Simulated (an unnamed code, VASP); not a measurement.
Two plane-wave programs on ZrB2

The input INCAR:

```
SYSTEM = ZrB2
ALGO     = Normal         ! electronic algorithm
EDIFF    = 1E-6           ! SCF threshold, eV
EDIFFG   = -0.002         ! ionic threshold
ENCUT    = 600            ! plane-wave cutoff, eV
IBRION   = 2              ! ionic algorithm
ISIF     = 3              ! what is computed and relaxed
ISMEAR   = 0              ! smearing method
LASPH    = .TRUE.         ! aspherical terms in the spheres
LCHARG   = .FALSE.        ! write CHGCAR
LREAL    = .FALSE.        ! projectors in reciprocal space
LWAVE    = .FALSE.        ! write WAVECAR
NELM     = 80             ! most SCF steps
NSW      = 100            ! ionic steps
PREC     = Accurate       ! precision mode
SIGMA    = 0.1            ! smearing width, eV
```

Contents of KPOINTS:

```
k-points
0
G
  21 21 18
  0 0 0
```

File POSCAR:

```
ZrB2
1.0
    3.1356928512      0.0000000000      0.0000000000
   -1.5678464256      2.7155896676      0.0000000000
    0.0000000000      0.0000000000      3.4863225682
Zr B
1 2
Direct
    0.0000000000      0.0000000000      0.0000000000
    0.3333333333      0.6666666667      0.5000000000
    0.6666666667      0.3333333333      0.5000000000
```

Input for the unnamed code:

```yaml
crystal:
  lattice:
    - [3.1356928512, 0.0, 0.0]
    - [-1.5678464256, 2.7155896676, 0.0]
    - [0.0, 0.0, 3.4863225682]
  atoms:
    - { symbol: Zr, position: [0.0, 0.0, 0.0] }
    - { symbol: B, position: [0.3333333333, 0.6666666667, 0.5] }
    - { symbol: B, position: [0.6666666667, 0.3333333333, 0.5] }
basis:
  ecutwfc: 420
kpoints:
  mp_grid: { grid: [21, 21, 18] }
hamiltonian:
  xc: lda
  pseudopotentials: { kind: paw, paw: { folder: soft_1 } }
scf:
  occupations: { method: gaussian, width: 0.1 }
output:
  forces: true
  stress: true
  eigenvalues: true
  write_density: true
  write_potential: true
  elf: true
  volumetric_format: npy
relax:
  adjacent_minimum: "off"
  f_tol: 0.002
  max_steps: 80
  cell: { stress_tol: 0.02 }
```

Alike in both runs: task relaxation of cell and atoms; functional LDA; k mesh 21 × 21 × 18; occupations gaussian, width 0.1 eV; no spin polarisation.

|  | VASP | unnamed code |
| --- | --- | --- |
| version | VASP 6.6.1 | unnamed code |
| potentials or method | VASP PAW LDA potentials, release 64 (Zr_sv, B), cutoff 600 eV | scalar-relativistic, plane waves, PAW |
| valence electrons in the cell | 18 | 18 |

```csv
,VASP,unnamed code,unnamed code less VASP
"gap on the k mesh at the Fermi level, each at its own relaxed structure (eV)",none,none,-
relaxed volume (Å³/atom),9.90,9.89,-0.017
relaxed cell length with the largest relative difference (Å),3.491,3.489,-0.0023
```

LDA's correlation is that of Perdew and Zunger in VASP and of Perdew and Wang (1992) in the unnamed code. A gap of «none» marks a metal or a gap that the smearing closes.

Run times:

|  | unnamed code | VASP |
| --- | --- | --- |
| wall time | 17 s | not given |
| run on | 4 threads | 1 core |
| processor | Arm Neoverse V1 | Intel Xeon Platinum 8559C (Emerald Rapids) |
| launch command | `dft run input.yaml --threads 4 --pin off --max-ram 10240MiB --backend cpu --events-out ev --progress --plain --runs-dir out` | `mpirun -np 1 vasp_std > vasp.out` |

Each run was timed once on a host shared with other jobs, which can slow it. The unnamed code's time covers its whole relaxation, of 5 steps. The unnamed code was a development build. These times show the scale of the cost.
